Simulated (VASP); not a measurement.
# CdF2 (Fm-3m) in VASP: settings compared, part 2 of 2

VASP 6.6.1. The steps go on from the part before.

## Step 3: Single point, r2SCAN-based global hybrid with 50 % exact exchange

Contents of POSCAR:

```
CdF2
1.0
    0.0000000000      2.6940000000      2.6940000000
    2.6940000000      0.0000000000      2.6940000000
    2.6940000000      2.6940000000      0.0000000000
Cd F
1 2
Direct
    0.0000000000      0.0000000000      0.0000000000
    0.7500000000      0.7500000000      0.7500000000
    0.2500000000      0.2500000000      0.2500000000
```

Contents of INCAR.step1:

```
SYSTEM = CdF2
ALGO = Normal ; EDIFF = 1E-5
ENCUT = 520 ; GGA = PE
ISIF = 2 ; ISMEAR = -1
LASPH = .True. ; LREAL = .False.
LWAVE = .True. ; NBANDS = 20
NELM = 100 ; PREC = Accurate
SIGMA = 0.05
```

Contents of INCAR.step2:

```
SYSTEM = CdF2
AEXX = 0.5 ; ALGO = Normal
EDIFF = 1E-6 ; ENCUT = 520
ISIF = 2 ; ISMEAR = -1
ISTART = 1 ; LASPH = .True.
LCHARG = .True. ; LELF = .True.
LHFCALC = .True. ; LMIXTAU = .True.
LREAL = .False. ; LVHAR = .True.
LWAVE = .False. ; METAGGA = R2SCAN
NBANDS = 20 ; NELM = 100
PREC = Accurate ; PRECFOCK = Normal
SIGMA = 0.05
```

Contents of KPOINTS:

```
k-points
0
Gamma
  5 5 5
  0 0 0
```

Potentials or basis: VASP PAW PBE potentials, release 64 (Cd, F).

Run with:

```bash
cat potpaw_PBE.64/Cd/POTCAR potpaw_PBE.64/F/POTCAR > POTCAR
cp INCAR.step1 INCAR
mpirun -np 1 vasp_std > vasp.out
cp INCAR.step2 INCAR
mpirun -np 1 vasp_std > vasp.out
```

OUTCAR:

```text
SYSTEM = CdF2
   AEXX = 0.5
   EDIFF = 1E-6
   ENCUT = 520
   ISIF = 2
   ISMEAR = -1
   ISTART = 1
   LASPH = .True.
   LHFCALC = .True.
   LREAL = .False.
   METAGGA = R2SCAN
   NELM = 100
   PREC = Accurate
   PRECFOCK = Normal

 ion  position               nearest neighbor table
   1  0.000  0.000  0.000-   2 2.33   2 2.33   2 2.33   2 2.33   3 2.33   3 2.33   3 2.33   3 2.33

   2  0.750  0.750  0.750-   1 2.33   1 2.33   1 2.33   1 2.33
   3  0.250  0.250  0.250-   1 2.33   1 2.33   1 2.33   1 2.33

  LATTYP: Found a face centered cubic cell.
 ALAT       =     5.3880000000

  Lattice vectors:

 A1 = (   0.0000000000,   2.6940000000,   2.6940000000)
 A2 = (   2.6940000000,   0.0000000000,   2.6940000000)
 A3 = (   2.6940000000,   2.6940000000,   0.0000000000)

Analysis of symmetry for initial positions (statically):
=====================================================================
 Subroutine PRICEL returns:
 Original cell was already a primitive cell.

 Routine SETGRP: Setting up the symmetry group for a
 face centered cubic supercell.

 Subroutine GETGRP returns: Found 48 space group operations
 (whereof 48 operations were pure point group operations)
 out of a pool of 48 trial point group operations.

The static configuration has the point symmetry O_h .

Analysis of symmetry for dynamics (positions and initial velocities):
=====================================================================
 Subroutine PRICEL returns:
 Original cell was already a primitive cell.

 Routine SETGRP: Setting up the symmetry group for a
 face centered cubic supercell.

 Subroutine GETGRP returns: Found 48 space group operations
 (whereof 48 operations were pure point group operations)
 out of a pool of 48 trial point group operations.

The dynamic configuration has the point symmetry O_h .

 Subroutine INISYM returns: Found 48 space group operations
 (whereof 48 operations are pure point group operations),
 and found     1 'primitive' translations

----------------------------------------------------------------------------------------

                                     Primitive cell

  volume of cell :      39.1041

  direct lattice vectors                    reciprocal lattice vectors
     0.000000000  2.694000000  2.694000000    -0.185597624  0.185597624  0.185597624
     2.694000000  0.000000000  2.694000000     0.185597624 -0.185597624  0.185597624
     2.694000000  2.694000000  0.000000000     0.185597624  0.185597624 -0.185597624

  length of vectors
     3.809891337  3.809891337  3.809891337     0.321464515  0.321464515  0.321464515

  position of ions in fractional coordinates (direct lattice)
     0.000000000  0.000000000  0.000000000
     0.750000000  0.750000000  0.750000000
     0.250000000  0.250000000  0.250000000

  ion indices of the primitive-cell ions
   primitive index   ion index
                 1           1
                 2           2
                 3           3

----------------------------------------------------------------------------------------

 KPOINTS: k-points

[... 26 lines left out ...]
  0.400000  0.000000  0.000000      8.000000
  0.200000  0.200000  0.000000      6.000000
  0.400000  0.200000  0.000000     24.000000
 -0.400000  0.200000  0.000000     24.000000
 -0.200000  0.200000  0.000000     12.000000
  0.400000  0.400000  0.000000      6.000000
 -0.400000  0.400000  0.000000     12.000000
 -0.400000  0.400000  0.200000     24.000000
   k-points           NKPTS =     10   k-points in BZ     NKDIM =    125   number of bands    NBANDS=     20
   number of dos      NEDOS =    301   number of ions     NIONS =      3
   total plane-waves  NPLWV =  21952
   dimension x,y,z NGX =    28 NGY =   28 NGZ =   28
   dimension x,y,z NGXF=    56 NGYF=   56 NGZF=   56
   ions per type =               1   2
   NGX,Y,Z   is equivalent  to a cutoff of  12.22, 12.22, 12.22 a.u.
   NGXF,Y,Z  is equivalent  to a cutoff of  24.44, 24.44, 24.44 a.u.
 SYSTEM =  CdF2
   PREC   = accura    normal or accurate (medium, high low for compatibility)
   ISTART =      1    job   : 0-new  1-cont  2-samecut
   ICHARG =      0    charge: 1-file 2-atom 10-const
   ISPIN  =      1    spin polarized calculation?
   LNONCOLLINEAR =      F non collinear calculations
   LSORBIT =      F    spin-orbit coupling
   LASPH  =      T    aspherical Exc in radial PAW
   ENCUT  =  520.0 eV  38.22 Ry    6.18 a.u.   7.08  7.08  7.08*2*pi/ulx,y,z
   NELM   =    100;   NELMIN=  2; NELMDL=  0     # of ELM steps
   EDIFF  = 0.1E-05   stopping-criterion for ELM
   LREAL  =      F    real-space projection
   EDIFFG = 0.1E-04   stopping-criterion for IOM
   NSW    =      0    number of steps for IOM
   IBRION =     -1    ionic relax: 0-MD 1-quasi-New 2-CG
   NFREE  =      0    steps in history (QN), initial steepest desc. (CG)
   ISIF   =      2    stress and relaxation
   ISYM   =      3    0-nonsym 1-usesym 2-fastsym
   POTIM  = 0.5000    time-step for ionic-motion
   TEBEG  =    0.0;   TEEND  =   0.0 temperature during run
   PSTRESS=    0.0 pullay stress
   NELECT =      26.0000    total number of electrons
   NUPDOWN=      -1.0000    fix difference up-down
   EMIN   =  10.00;   EMAX   =-10.00  energy-range for DOS
   EFERMI =   0.00;   METHOD = LEGACY
   ISMEAR =    -1;   SIGMA  =   0.05  broadening in eV -4-tet -1-fermi 0-gaus
   EFERMI_NEDOS =   21; number of points for ismear=-14 and -15
   IALGO  =     38    algorithm
   IMIX   =      1    mixing-type and parameters
     AMIX     =   0.40;   BMIX     =  1.00
     AMIX_MAG =   1.60;   BMIX_MAG =  1.00
  volume/ion in A,a.u.               =      13.03        87.96
  Fermi-wavevector in a.u.,A,eV,Ry     =   1.428867  2.700166 27.778468  2.041660
  Thomas-Fermi vector in A             =   2.548882
   LORBIT       =      0    0 simple, 1 ext, 2 COOP (PROOUT), +10 PAW based schemes
   METAGGA = R2SCAN    functional components
   LHFCALC =     T    Hartree Fock is set to
   PRECFOCK=normal    Normal, Fast or Accurate (Low or Medium for compatibility)
   ENCUT4O =  -1.0   cutoff for four orbital integrals eV
   NKREDX  =     1    reduce k-point grid by
   NKREDY  =     1    reduce k-point grid by
   NKREDZ  =     1    reduce k-point grid by
   AEXX    =    0.5000 exact exchange contribution
   HFSCREEN=    0.0000 screening length (either q_TF or 0.3 A-1)
   HFSCREENC=   0.0000 screening length for correlation (either q_TF or 0.3 A-1)
   ENCUTFOCK=  -1.0 apply spherical cutoff to Coloumb kernel
   IVDW    =     0    specifies the selected vdW correction
   LEPSILON=     F    determine dielectric tensor
   LRPA    =     F    only Hartree local field effects (RPA)
 non-spin polarized calculation
  energy-cutoff  :      520.00
  volume of cell :       39.10
 maximum number of plane-waves:      1073
  NGX = 24; NGY = 24; NGZ = 24

 number of electron      25.9999990 magnetization

 Free energy of the ion-electron system (eV)
  ---------------------------------------------------
  ext. energy  EPLUGINS =         0.00000000
  ---------------------------------------------------
  free energy    TOTEN  =       -31.13446614 eV

  energy without entropy =      -31.13446614  energy(sigma->0) =      -31.13446614

 E-fermi :  -4.4769     XC(G=0):  -6.1337

 val. band max:       -5.6475733501   @ k =  -0.4000   0.4000   0.2000
 cond. band min:       3.5558181369   @ k =   0.0000   0.0000   0.0000
 fundamental gap:      9.2033914870
 Fermi energy:        -4.4768550322

 k-point     1 :       0.0000    0.0000    0.0000
  band No.  band energies     occupation
      1     -30.0029      2.00000
      2     -28.8322      2.00000
      3     -11.9778      2.00000
      4     -11.9778      2.00000
      5     -11.9778      2.00000
      6     -10.5596      2.00000
[... 219 lines left out ...]
     19      20.2255      0.00000
     20      22.6026      0.00000

------------------------ aborting loop because EDIFF is reached ----------------------------------------

  FORCE on cell =-STRESS in cart. coord.  units (eV):
  Direction    XX          YY          ZZ          XY          YZ          ZX
  --------------------------------------------------------------------------------------
  -------------------------------------------------------------------------------------
  Total       -0.5702689     -0.5702689     -0.5702689     -0.0000000     -0.0000000      0.0000000
  in kB      -23.3650903    -23.3650903    -23.3650903     -0.0000000     -0.0000000      0.0000000
  external PRESSURE =     -23.3650903 kB  Pullay stress =       0.0000000 kB

 VOLUME and BASIS-vectors are now :
 -----------------------------------------------------------------------------
  energy-cutoff  :      520.00
  volume of cell :       39.10
      direct lattice vectors                 reciprocal lattice vectors
     0.000000000  2.694000000  2.694000000    -0.185597624  0.185597624  0.185597624
     2.694000000  0.000000000  2.694000000     0.185597624 -0.185597624  0.185597624
     2.694000000  2.694000000  0.000000000     0.185597624  0.185597624 -0.185597624

 POSITION                                       TOTAL-FORCE (eV/Angst)
 -----------------------------------------------------------------------------------
      0.00000      0.00000      0.00000        -0.000000     -0.000000     -0.000000
      4.04100      4.04100      4.04100         0.000000      0.000000      0.000000
      1.34700      1.34700      1.34700         0.000000      0.000000     -0.000000
 -----------------------------------------------------------------------------------
    total drift:                                0.000000      0.000000     -0.000000

  FREE ENERGIE OF THE ION-ELECTRON SYSTEM (eV)
  ---------------------------------------------------
  free  energy   TOTEN  =       -31.1344661360 eV

  energy  without entropy=      -31.1344661359  energy(sigma->0) =      -31.13446614
```

Wall time 47 min (1 thread of Oxide Virtual Turin-like, shared host); peak memory 0.14 GiB.

Results:

```yaml
Free_energy: -31.1345 eV
Pressure: -2.3 GPa
Band_gap_on_the_k_mesh: 9.20 eV (least direct gap 9.76 eV)
```

Levels at points of the mesh, in eV from the valence-band top:
```csv
k point,band 11,band 12,band 13,band 14,band 15,band 16
"(0.00, 0.00, 0.00)",-0.55,-0.55,-0.55,9.20,19.25,19.25
```

Caveat: the PAW data sets were made with another functional, which shifts forces and pressure a little; an odd mesh through Γ misses points on the zone boundary, where band edges can lie.

## Step 4: Single point, HSE06

POSCAR is that of step 3.

Contents of INCAR.step1:

```
  PREC = Accurate
  ENCUT = 520
  EDIFF = 1E-5
  ISMEAR = -1
  SIGMA = 0.05
  LREAL = False
  LASPH = True
  NELM = 60
  ALGO = Normal
  ISIF = 2
  LWAVE = True
  LCHARG = False
  NBANDS = 20
  GGA = PE
```

Contents of INCAR.step2:

```
  PREC = Accurate
  ENCUT = 520
  EDIFF = 1E-7
  ISMEAR = -1
  SIGMA = 0.05
  LREAL = False
  LASPH = True
  NELM = 60
  ALGO = Normal
  ISIF = 2
  LWAVE = False
  LCHARG = False
  GGA = PE
  LHFCALC = True
  HFSCREEN = 0.2079
  PRECFOCK = Normal
  NBANDS = 20
  ISTART = 1
```

Contents of KPOINTS:

```
regular mesh
0
Gamma
  5 5 5
```

Run with:

```bash
cat potpaw_PBE.64/Cd/POTCAR potpaw_PBE.64/F/POTCAR > POTCAR
cp INCAR.step1 INCAR
mpirun -np 1 vasp_std > vasp.out
cp INCAR.step2 INCAR
mpirun -np 1 vasp_std > vasp.out
```

Run time: 52 min. Hardware: 1 thread of Oxide Virtual Turin-like, shared host; peak memory 0.24 GiB.

It converged, with:

| Quantity | Value |
| --- | --- |
| Free energy | -14.3626 eV |
| Pressure | 2.7 GPa |
| Band gap on the k mesh | 5.25 eV (least direct gap 5.74 eV) |

Levels at points of the mesh, in eV from the valence-band top:
```tsv
k point	band 10	band 11	band 12	band 13	band 14	band 15	band 16	band 17
(0.00, 0.00, 0.00)	-0.92	-0.49	-0.49	-0.49	5.25	15.07	15.07	15.07
```

Caveat: the PAW data sets were made with another functional, which shifts forces and pressure a little; an odd mesh through Γ misses points on the zone boundary, where band edges can lie.

## Step 5: Summary

```csv
task,level,cell,k mesh,cutoff (eV),grid for exact exchange (PRECFOCK),share of exact exchange,screening parameter,gap on the mesh (eV),pressure (GPa)
relaxation of cell and atoms,r2SCAN,relaxed,9 × 9 × 9,600,-,-,-,3.76,0.0
single point,r2SCAN-based global hybrid with 50 % exact exchange,as given,5 × 5 × 5,520,Normal,0.5,-,9.20,-2.3
single point,HSE06,as given,5 × 5 × 5,520,Normal,0.25,0.2079 1/Å,5.25,2.7
```

Alike in all rows: potentials or basis VASP PAW PBE potentials, release 64 (Cd, F); no spin polarisation; smearing fermi-dirac 0.05 eV.

Caveats: the PAW data sets were made with another functional, which shifts forces and pressure a little; an odd mesh through Γ misses points on the zone boundary, where band edges can lie.

Total energies depend on the potentials used, so only differences within one code and one set of settings carry meaning.
